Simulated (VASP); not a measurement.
Wanted: the native input for a VASP 6.6.1 run.

- Task: single point
- Functional: PBEsol
- Potentials or basis: VASP PAW PBE potentials, release 64 (Sb)
- Cutoff: 500 eV
- k mesh: 17 × 17 × 17
- Occupations: fermi-dirac, width 0.05 eV
- Spin: no spin polarisation
- Dipole correction: no
- Further INCAR settings: ALGO = Normal; EDIFF = 1e-06; NBANDS = 8

The structure of Sb lies in POSCAR:

```
Sb
1.0
   -1.8954189718      1.8954189718      1.8954189718
    1.8954189718     -1.8954189718      1.8954189718
    1.8954189718      1.8954189718     -1.8954189718
Sb
1
Direct
    0.0000000000      0.0000000000      0.0000000000
```

This isn't the form of Sb at room conditions, which is rhombohedral.

The input as run:

INCAR

```
  PREC = Accurate
  ENCUT = 500
  EDIFF = 1E-6
  ISMEAR = -1
  SIGMA = 0.05
  LREAL = False
  LASPH = True
  NELM = 120
  ALGO = Normal
  ISIF = 2
  LWAVE = False
  LCHARG = False
  GGA = PS
  NBANDS = 8
  GGA_COMPAT = False
```

KPOINTS

```
regular mesh
0
Gamma
  17 17 17
```

Potentials or basis: VASP PAW PBE potentials, release 64 (Sb).

Run with:

```bash
$ cat potpaw_PBE.64/Sb/POTCAR > POTCAR
$ mpirun -np 1 vasp_std > vasp.out
```

It gave:

The pressure is -3.0 GPa and the band gap on the k mesh is zero (an odd number of electrons rules out a gap without spin polarisation).

Caveat: the PAW data sets were made with another functional, which shifts forces and pressure a little; spin-orbit coupling is left out, which moves the levels of the heavy elements; an odd number of electrons without spin polarisation forces a metal; a magnetic or distorted state may lie lower.

Run time: 16 s on 1 thread of Intel Xeon 8481C (shared host), peak memory 0.16 GiB.
